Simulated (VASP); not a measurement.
## Si5W: relaxation of cell and atoms with PBE

Si5W:

```
Si W
1.0
     0.00000    3.56541    3.56541
     3.56541    0.00000    3.56541
     3.56541    3.56541    0.00000
Si W
5 1
Direct
  0.37500 0.37500 0.87500
  0.37500 0.87500 0.37500
  0.87500 0.37500 0.37500
  0.37500 0.37500 0.37500
  0.75000 0.75000 0.75000
  0.00000 0.00000 0.00000
```

The cell was generated, and may not be a known phase.

* Program: VASP 6.6.1
* Task: relaxation of cell and atoms
* Functional: PBE
* Potentials or basis: VASP PAW PBE potentials, release 64 (Si, W_sv)
* Cutoff: 500 eV
* k mesh: 4 × 4 × 4
* Occupations: gaussian, width 0.1 eV
* Spin: no spin polarisation
* Dipole correction: no
* Further INCAR settings: ALGO = Normal; EDIFF = 1e-07; IBRION = 2; EDIFFG = -0.04; NSW = 90; ISIF = 3

| Item | Value |
| --- | --- |
| Relaxed volume | 14.05 Å³/atom |
| Relaxed cell | a = 4.921 Å, b = 4.921 Å, c = 4.921 Å, α = 60.00°, β = 60.00°, γ = 60.00° |
| Space group after relaxing (to 0.1 Å) | F-43m (No. 216) |
| Energy gained by relaxing | 28.6 meV/atom |
| Ionic steps | 5 |
| Pressure after relaxing | 0.2 GPa |
| Band gap on the k mesh | zero (bands 17 and 18 overlap by 1.27 eV) |

The path:
| step | energy change (eV) | largest force (eV/Å) | pressure (GPa) | volume (Å³) |
| --- | --- | --- | --- | --- |
| 1 | 0.0000 | 0.2242 | -8.14 | 90.65 |
| 2 | -0.1022 | 0.3038 | 6.28 | 80.94 |
| 3 | -0.1711 | 0.0783 | -0.08 | 84.49 |
| 4 | -0.1710 | 0.0853 | 0.12 | 84.36 |
| 5 | -0.1714 | 0.0181 | 0.20 | 84.28 |

Final structure:
```cif
data_structure
_symmetry_space_group_name_H-M 'P 1'
_symmetry_Int_Tables_number 1
_cell_length_a 4.9213
_cell_length_b 4.9213
_cell_length_c 4.9213
_cell_angle_alpha 60.000
_cell_angle_beta 60.000
_cell_angle_gamma 60.000
_cell_volume 84.28
loop_
_atom_site_label
_atom_site_type_symbol
_atom_site_fract_x
_atom_site_fract_y
_atom_site_fract_z
_atom_site_occupancy
Si1 Si 0.37475 0.37475 0.87575 1
Si2 Si 0.37475 0.87575 0.37475 1
Si3 Si 0.87575 0.37475 0.37475 1
Si4 Si 0.37475 0.37475 0.37475 1
Si5 Si 0.75000 0.75000 0.75000 1
W1 W 0.00000 0.00000 0.00000 1
```

Levels at points of the mesh, in eV from the Fermi level:
```csv
k point,band 15,band 16,band 17,band 18,band 19,band 20
"(0.00, 0.00, 0.00)",-4.73,-1.17,-1.17,-1.17,1.26,1.54
"(0.50, 0.00, 0.00)",-1.40,-0.25,0.07,0.07,0.46,0.46
"(0.50, 0.50, 0.00)",-1.71,-0.50,0.10,0.13,0.13,1.29
```

Wall time 100 s on 1 thread of Intel Xeon 8481C, on a shared host, peak memory 0.24 GiB.

Caveat: the k points lie up to 0.39 Å⁻¹ apart in the final cell, too coarse for converged energies and pressures of a metal; spin-orbit coupling is left out, which moves the levels of the heavy elements.
